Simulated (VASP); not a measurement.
# Ta2Si (I4/mcm) in VASP: a series of runs

The runs below take Ta2Si through single point, with LDA.

Program: VASP 6.6.1. These are calculated values, not measurements. Logs are shortened: lines on timing, memory, paths and dates and some standing lists are left out, and cuts for length are marked.

## (1) The cell of the first run

Symmetry: I4/mcm, No. 140, tetragonal system. Conventional cell: a = 6.132 Å, b = 6.132 Å, c = 5.046 Å, α = 90.00°, β = 90.00°, γ = 90.00°. Within 3.5 Å of Ta (site symmetry m2m) lie 4 Si at 2.62 Å and 11 Ta at 2.82 to 3.25 Å. Si (site symmetry 422) has 2 Si at 2.52 Å and 8 Ta at 2.62 Å within 3.3 Å.

## (2) Single point, LDA (15.81 Å³/atom)

File INCAR:

```
  PREC = Accurate
  ENCUT = 520
  EDIFF = 1E-7
  ISMEAR = -1
  SIGMA = 0.15
  LREAL = F
  LASPH = T
  NELM = 100
  ALGO = Fast
  ISIF = 2
  LWAVE = F
  LCHARG = F
  GGA = CA
  NBANDS = 35
```

File KPOINTS:

```
Automatic mesh
0
Gamma
  10 10 10
```

File POSCAR:

```
Ta2Si
1.0
   -3.0661036304      3.0661036304      2.5231858616
    3.0661036304     -3.0661036304      2.5231858616
    3.0661036304      3.0661036304     -2.5231858616
Ta Si
4 2
Direct
    0.6626519279      0.8373480721      0.5000000000
    0.8373480721      0.3373480721      0.1746961442
    0.3373480721      0.1626519279      0.5000000000
    0.1626519279      0.6626519279      0.8253038558
    0.2500000000      0.2500000000      0.0000000000
    0.7500000000      0.7500000000      0.0000000000
```

Potentials or basis: VASP PAW LDA potentials, release 64 (Ta_pv, Si).

On the command line:

```sh
> cat potpaw_LDA.64/Ta_pv/POTCAR potpaw_LDA.64/Si/POTCAR > POTCAR
> mpirun -np 1 vasp_std > vasp.out
```

OUTCAR:

```text
PREC = Accurate
   ENCUT = 520
   EDIFF = 1E-7
   ISMEAR = -1
   LREAL = F
   LASPH = T
   NELM = 100
   ISIF = 2
   GGA = CA

 ion  position               nearest neighbor table
   1  0.663  0.837  0.500-   5 2.62   6 2.62   6 2.62   5 2.62   3 2.82   3 2.94   3 2.94   2 3.22
                             4 3.22   4 3.22   2 3.22   4 3.25   2 3.25   4 3.25   2 3.25
   2  0.837  0.337  0.175-   5 2.62   6 2.62   6 2.62   5 2.62   4 2.82   4 2.94   4 2.94   1 3.22
                             3 3.22   3 3.22   1 3.22   3 3.25   1 3.25   3 3.25   1 3.25
   3  0.337  0.163  0.500-   6 2.62   5 2.62   5 2.62   6 2.62   1 2.82   1 2.94   1 2.94   2 3.22
                             4 3.22   4 3.22   2 3.22   4 3.25   2 3.25   2 3.25   4 3.25
   4  0.163  0.663  0.825-   6 2.62   5 2.62   5 2.62   6 2.62   2 2.82   2 2.94   2 2.94   3 3.22
                             1 3.22   1 3.22   3 3.22   3 3.25   1 3.25   1 3.25   3 3.25
   5  0.250  0.250  0.000-   6 2.52   6 2.52   2 2.62   3 2.62   4 2.62   2 2.62   3 2.62   4 2.62
                             1 2.62   1 2.62
   6  0.750  0.750  0.000-   5 2.52   5 2.52   1 2.62   2 2.62   4 2.62   3 2.62   1 2.62   3 2.62
                             4 2.62   2 2.62

  LATTYP: Found a body centered tetragonal cell.
 ALAT       =     6.1322072608
 C/A-ratio  =     0.8229290871

  Lattice vectors:

 A1 = (  -3.0661036304,   3.0661036304,   2.5231858616)
 A2 = (   3.0661036304,  -3.0661036304,   2.5231858616)
 A3 = (   3.0661036304,   3.0661036304,  -2.5231858616)

Analysis of symmetry for initial positions (statically):
=====================================================================
 Subroutine PRICEL returns:
 Original cell was already a primitive cell.

 Routine SETGRP: Setting up the symmetry group for a
 body centered tetragonal supercell.

 Subroutine GETGRP returns: Found 16 space group operations
 (whereof  8 operations were pure point group operations)
 out of a pool of 16 trial point group operations.

The static configuration has the point symmetry C_4h.
 The point group associated with its full space group is D_4h.

Analysis of symmetry for dynamics (positions and initial velocities):
=====================================================================
 Subroutine PRICEL returns:
 Original cell was already a primitive cell.

 Routine SETGRP: Setting up the symmetry group for a
 body centered tetragonal supercell.

 Subroutine GETGRP returns: Found 16 space group operations
 (whereof  8 operations were pure point group operations)
 out of a pool of 16 trial point group operations.

The dynamic configuration has the point symmetry C_4h.
 The point group associated with its full space group is D_4h.

 Subroutine INISYM returns: Found 16 space group operations
 (whereof  8 operations are pure point group operations),
 and found     1 'primitive' translations

----------------------------------------------------------------------------------------

                                     Primitive cell

  volume of cell :      94.8818

  direct lattice vectors                    reciprocal lattice vectors
    -3.066103630  3.066103630  2.523185862     0.000000000  0.163073418  0.198162176
     3.066103630 -3.066103630  2.523185862     0.163073418  0.000000000  0.198162176
     3.066103630  3.066103630 -2.523185862     0.163073418  0.163073418  0.000000000

  length of vectors
     5.016816704  5.016816704  5.016816704     0.256634346  0.256634346  0.230620640

  position of ions in fractional coordinates (direct lattice)
     0.662651928  0.837348072  0.500000000
     0.837348072  0.337348072  0.174696144
     0.337348072  0.162651928  0.500000000
     0.162651928  0.662651928  0.825303856
     0.250000000  0.250000000  0.000000000
     0.750000000  0.750000000  0.000000000

  ion indices of the primitive-cell ions
   primitive index   ion index
                 1           1
                 2           2
                 3           3
                 4           4
                 5           5
                 6           6

----------------------------------------------------------------------------------------

 KPOINTS: Automatic mesh

Automatic generation of k-mesh.
 Grid dimensions read from file:
 generate k-points for:   10   10   10

 Generating k-lattice:

  Cartesian coordinates                     Fractional coordinates (reciprocal lattice)
     0.000000000  0.016307342  0.019816218     0.100000000  0.000000000 -0.000000000
     0.016307342  0.000000000  0.019816218     0.000000000  0.100000000 -0.000000000
     0.016307342  0.016307342  0.000000000     0.000000000  0.000000000  0.100000000

  Length of vectors
     0.025663435  0.025663435  0.023062064

  Shift w.r.t. Gamma in fractional coordinates (k-lattice)
     0.000000000  0.000000000  0.000000000

 Subroutine IBZKPT returns following result:
 ===========================================

 Found    102 irreducible k-points:

 Following reciprocal coordinates:
            Coordinates               Weight
  0.000000  0.000000  0.000000      1.000000
  0.100000  0.000000 -0.000000      8.000000
  0.200000  0.000000 -0.000000      8.000000
  0.300000 -0.000000  0.000000      8.000000
  0.400000 -0.000000  0.000000      8.000000
  0.500000  0.000000  0.000000      4.000000
[... 16 lines left out ...]
  0.300000  0.300000  0.000000      8.000000
  0.400000  0.300000  0.000000     16.000000
 [... further k-points ...]
   k-points           NKPTS =    102   k-points in BZ     NKDIM =    102   number of bands    NBANDS=     35
   number of dos      NEDOS =    301   number of ions     NIONS =      6
   total plane-waves  NPLWV =  64000
   dimension x,y,z NGX =    40 NGY =   40 NGZ =   40
   dimension x,y,z NGXF=    80 NGYF=   80 NGZF=   80
   ions per type =               4   2
   NGX,Y,Z   is equivalent  to a cutoff of  13.26, 13.26, 13.26 a.u.
   NGXF,Y,Z  is equivalent  to a cutoff of  26.51, 26.51, 26.51 a.u.
 SYSTEM =  unknown system
   PREC   = accura    normal or accurate (medium, high low for compatibility)
   ISTART =      0    job   : 0-new  1-cont  2-samecut
   ICHARG =      2    charge: 1-file 2-atom 10-const
   ISPIN  =      1    spin polarized calculation?
   LNONCOLLINEAR =      F non collinear calculations
   LSORBIT =      F    spin-orbit coupling
   LASPH  =      T    aspherical Exc in radial PAW
   ENCUT  =  520.0 eV  38.22 Ry    6.18 a.u.   9.33  9.33  9.33*2*pi/ulx,y,z
   NELM   =    100;   NELMIN=  2; NELMDL= -5     # of ELM steps
   EDIFF  = 0.1E-06   stopping-criterion for ELM
   LREAL  =      F    real-space projection
   EDIFFG = 0.1E-05   stopping-criterion for IOM
   NSW    =      0    number of steps for IOM
   IBRION =     -1    ionic relax: 0-MD 1-quasi-New 2-CG
   NFREE  =      0    steps in history (QN), initial steepest desc. (CG)
   ISIF   =      2    stress and relaxation
   ISYM   =      2    0-nonsym 1-usesym 2-fastsym
   POTIM  = 0.5000    time-step for ionic-motion
   TEBEG  =    0.0;   TEEND  =   0.0 temperature during run
   PSTRESS=    0.0 pullay stress
   NELECT =      52.0000    total number of electrons
   NUPDOWN=      -1.0000    fix difference up-down
   EMIN   =  10.00;   EMAX   =-10.00  energy-range for DOS
   EFERMI =   0.00;   METHOD = LEGACY
   ISMEAR =    -1;   SIGMA  =   0.15  broadening in eV -4-tet -1-fermi 0-gaus
   EFERMI_NEDOS =   21; number of points for ismear=-14 and -15
   IALGO  =     68    algorithm
   IMIX   =      4    mixing-type and parameters
     AMIX     =   0.40;   BMIX     =  1.00
     AMIX_MAG =   1.60;   BMIX_MAG =  1.00
  volume/ion in A,a.u.               =      15.81       106.72
  Fermi-wavevector in a.u.,A,eV,Ry     =   1.339723  2.531709 24.420518  1.794857
  Thomas-Fermi vector in A             =   2.468092
   LORBIT       =      0    0 simple, 1 ext, 2 COOP (PROOUT), +10 PAW based schemes
   GGA     = CA    functional components
   LHFCALC =     F    Hartree Fock is set to
   AEXX    =    0.0000 exact exchange contribution
   IVDW    =     0    specifies the selected vdW correction
   LEPSILON=     F    determine dielectric tensor
   LRPA    =     F    only Hartree local field effects (RPA)
 non-spin polarized calculation
 RMM-DIIS sequential band-by-band and
  energy-cutoff  :      520.00
  volume of cell :       94.88
 maximum number of plane-waves:      2589
 NGX is ok and might be reduce to    40

 number of electron      52.0000000 magnetization

 Free energy of the ion-electron system (eV)
  ---------------------------------------------------
  ext. energy  EPLUGINS =         0.00000000
  ---------------------------------------------------
  free energy    TOTEN  =       -66.84667114 eV

  energy without entropy =      -66.58020186  energy(sigma->0) =      -66.71343650

 E-fermi :   7.5917     XC(G=0): -12.6580

 val. band max:        7.5855073057   @ k =  -0.2000   0.2000   0.2000
 cond. band min:       7.5966139821   @ k =  -0.4000   0.4000   0.4000
 fundamental gap:      0.0111066764
 Fermi energy:         7.5917010521

 k-point     1 :       0.0000    0.0000    0.0000
  band No.  band energies     occupation
      1     -26.7438      2.00000
      2     -26.7329      2.00000
      3     -26.7329      2.00000
      4     -26.6727      2.00000
      5     -26.6727      2.00000
      6     -26.6533      2.00000
[... 27 lines left out ...]
     34      11.9287      0.00000
     35      13.1518      0.00000

 k-point     2 :       0.1000    0.0000   -0.0000
  band No.  band energies     occupation
      1     -26.7705      2.00000
      2     -26.7597      2.00000
      3     -26.7362      2.00000
      4     -26.6489      2.00000
      5     -26.6444      2.00000
      6     -26.6399      2.00000
[... 27 lines left out ...]
     34      11.6728      0.00000
     35      13.0463      0.00000

 k-point     3 :       0.2000    0.0000   -0.0000
  band No.  band energies     occupation
      1     -26.8049      2.00000
      2     -26.7986      2.00000
      3     -26.7489      2.00000
      4     -26.6368      2.00000
      5     -26.6187      2.00000
      6     -26.5988      2.00000
[... 27 lines left out ...]
     34      11.9793      0.00000
     35      12.4642      0.00000

 k-point     4 :       0.3000   -0.0000    0.0000
  band No.  band energies     occupation
      1     -26.8335      2.00000
      2     -26.8303      2.00000
      3     -26.7402      2.00000
      4     -26.6362      2.00000
      5     -26.6157      2.00000
      6     -26.5512      2.00000
[... 27 lines left out ...]
     34      11.6706      0.00000
     35      12.1228      0.00000

 k-point     5 :       0.4000   -0.0000    0.0000
  band No.  band energies     occupation
      1     -26.8517      2.00000
      2     -26.8505      2.00000
      3     -26.7027      2.00000
      4     -26.6305      2.00000
      5     -26.6260      2.00000
      6     -26.5295      2.00000
[... 638 lines left out ...]
 k-point    22 :      -0.2000    0.2000    0.0000
  band No.  band energies     occupation
      1     -26.7808      2.00000
      2     -26.7312      2.00000
      3     -26.7129      2.00000
      4     -26.7055      2.00000
      5     -26.6736      2.00000
      6     -26.6069      2.00000
[... 27 lines left out ...]
     34      12.0326      0.00000
     35      12.5132      0.00000

 k-point    23 :       0.3000    0.3000    0.0000
  band No.  band energies     occupation
      1     -26.8621      2.00000
      2     -26.7670      2.00000
      3     -26.7358      2.00000
      4     -26.6551      2.00000
      5     -26.6529      2.00000
      6     -26.5494      2.00000
[... 27 lines left out ...]
     34      11.1683      0.00000
     35      12.2127      0.00000

 k-point    24 :       0.4000    0.3000    0.0000
  band No.  band energies     occupation
      1     -26.8432      2.00000
      2     -26.7629      2.00000
      3     -26.7435      2.00000
      4     -26.6661      2.00000
      5     -26.6306      2.00000
      6     -26.5573      2.00000
[... 27 lines left out ...]
     34      11.3778      0.00000
     35      11.8941      0.00000

 [... further k-points ...]

------------------------ aborting loop because EDIFF is reached ----------------------------------------

  FORCE on cell =-STRESS in cart. coord.  units (eV):
  Direction    XX          YY          ZZ          XY          YZ          ZX
  --------------------------------------------------------------------------------------
  -------------------------------------------------------------------------------------
  Total       -2.1537185     -2.1537185     -2.1743443      0.0000000     -0.0000000      0.0000000
  in kB      -36.3677670    -36.3677670    -36.7160544      0.0000000     -0.0000000      0.0000000
  external PRESSURE =     -36.4838628 kB  Pullay stress =       0.0000000 kB

 VOLUME and BASIS-vectors are now :
 -----------------------------------------------------------------------------
  energy-cutoff  :      520.00
  volume of cell :       94.88
      direct lattice vectors                 reciprocal lattice vectors
    -3.066103630  3.066103630  2.523185862     0.000000000  0.163073418  0.198162176
     3.066103630 -3.066103630  2.523185862     0.163073418  0.000000000  0.198162176
     3.066103630  3.066103630 -2.523185862     0.163073418  0.163073418  0.000000000

 POSITION                                       TOTAL-FORCE (eV/Angst)
 -----------------------------------------------------------------------------------
      2.06869      0.99742      2.52319         0.004431     -0.004431     -0.000000
     -0.99742      2.06869      2.52319         0.004431      0.004431      0.000000
      0.99742      2.06869      0.00000        -0.004431      0.004431      0.000000
      4.06352      0.99742      0.00000        -0.004431     -0.004431      0.000000
      0.00000      0.00000      1.26159         0.000000     -0.000000      0.000000
      0.00000      0.00000      3.78478         0.000000      0.000000      0.000000
 -----------------------------------------------------------------------------------
    total drift:                                0.000000      0.000000     -0.000000

  FREE ENERGIE OF THE ION-ELECTRON SYSTEM (eV)
  ---------------------------------------------------
  free  energy   TOTEN  =       -66.8466711367 eV

  energy  without entropy=      -66.5802018593  energy(sigma->0) =      -66.71343650
```

It took 5.2 min on 1 thread of Intel Xeon 6975P-C (Granite Rapids), shared host; peak memory 0.39 GiB.

What came out:

| Item | Value |
| --- | --- |
| Free energy | -66.8467 eV |
| Pressure | -3.6 GPa |
| Largest force | 0.006 eV/Å |
| Band gap on the k mesh | zero (bands 26 and 27 overlap by 0.72 eV) |

Forces on the atoms (eV/Å):
```
Ta   0.004 -0.004  0.000
Ta   0.004  0.004  0.000
Ta  -0.004  0.004  0.000
Ta  -0.004 -0.004  0.000
Si   0.000  0.000  0.000
Si   0.000  0.000  0.000
```

Caveat: the cell stands under tension; spin-orbit coupling is left out, which moves the levels of the heavy elements.

## (3) Single point, LDA

This run uses another cell than the first one, of 16.04 Å³/atom.

File INCAR:

```
  PREC = Accurate
  ENCUT = 500
  EDIFF = 1E-6
  ISMEAR = 0
  SIGMA = 0.1
  LREAL = False
  LASPH = True
  NELM = 120
  ALGO = Normal
  ISIF = 2
  LWAVE = False
  LCHARG = False
  NBANDS = 35
  GGA_COMPAT = False
```

File KPOINTS:

```
regular mesh
0
Gamma
  6 6 6
```

File POSCAR:

```
Ta2Si
1.0
   -3.0877629443      3.0877629443      2.5236412193
    3.0877629443     -3.0877629443      2.5236412193
    3.0877629443      3.0877629443     -2.5236412193
Ta Si
4 2
Direct
    0.6635932100      0.8364067900      0.5000000000
    0.8364067900      0.3364067900      0.1728135800
    0.3364067900      0.1635932100      0.5000000000
    0.1635932100      0.6635932100      0.8271864200
    0.2500000000      0.2500000000      0.0000000000
    0.7500000000      0.7500000000      0.0000000000
```

Potentials or basis: VASP PAW LDA potentials, release 64 (Ta_pv, Si).

On the command line:

```sh
> cat potpaw_LDA.64/Ta_pv/POTCAR potpaw_LDA.64/Si/POTCAR > POTCAR
> mpirun -np 1 vasp_std > vasp.out
```

It took 2 min on 1 thread of Intel Xeon (Emerald Rapids), shared host; peak memory 0.24 GiB.

Results (log left out):

* Free energy: -66.6788 eV
* Pressure: -6.8 GPa
* Largest force: 0.060 eV/Å
* Band gap on the k mesh: zero (bands 26 and 27 overlap by 0.58 eV)

Forces in eV/Å, atoms in the order of the input:
```
Ta   0.042 -0.042  0.000
Ta   0.042  0.042  0.000
Ta  -0.042  0.042  0.000
Ta  -0.042 -0.042  0.000
Si   0.000  0.000  0.000
Si   0.000  0.000  0.000
```

Stress tensor (GPa, compression positive):
```
-7.44  0.00  0.00
 0.00 -7.44  0.00
 0.00  0.00 -5.43
```

Levels at points of the mesh, in eV from the Fermi level:
| k point | band 22 | band 23 | band 24 | band 25 | band 26 | band 27 | band 28 | band 29 | band 30 | band 31 |
| --- | --- | --- | --- | --- | --- | --- | --- | --- | --- | --- |
| (0.00, 0.00, 0.00) | -2.42 | -2.37 | -1.92 | 0.20 | 0.26 | 0.95 | 1.31 | 1.31 | 1.59 | 1.59 |
| (0.50, 0.00, 0.00) | -1.96 | -1.90 | -1.90 | -0.96 | -0.96 | 0.72 | 0.72 | 1.89 | 1.89 | 2.78 |
| (0.50, 0.50, 0.00) | -2.08 | -1.82 | -1.38 | -0.15 | 0.05 | 0.11 | 0.67 | 1.35 | 1.81 | 3.16 |
| (0.50, 0.50, 0.50) | -1.37 | -0.99 | -0.97 | -0.97 | -0.94 | -0.21 | 0.25 | 0.75 | 0.75 | 2.70 |

Caveat: the cell stands under tension; spin-orbit coupling is left out, which moves the levels of the heavy elements.

The gap in the log of VASP goes by the Fermi energy; the results here count the filled bands.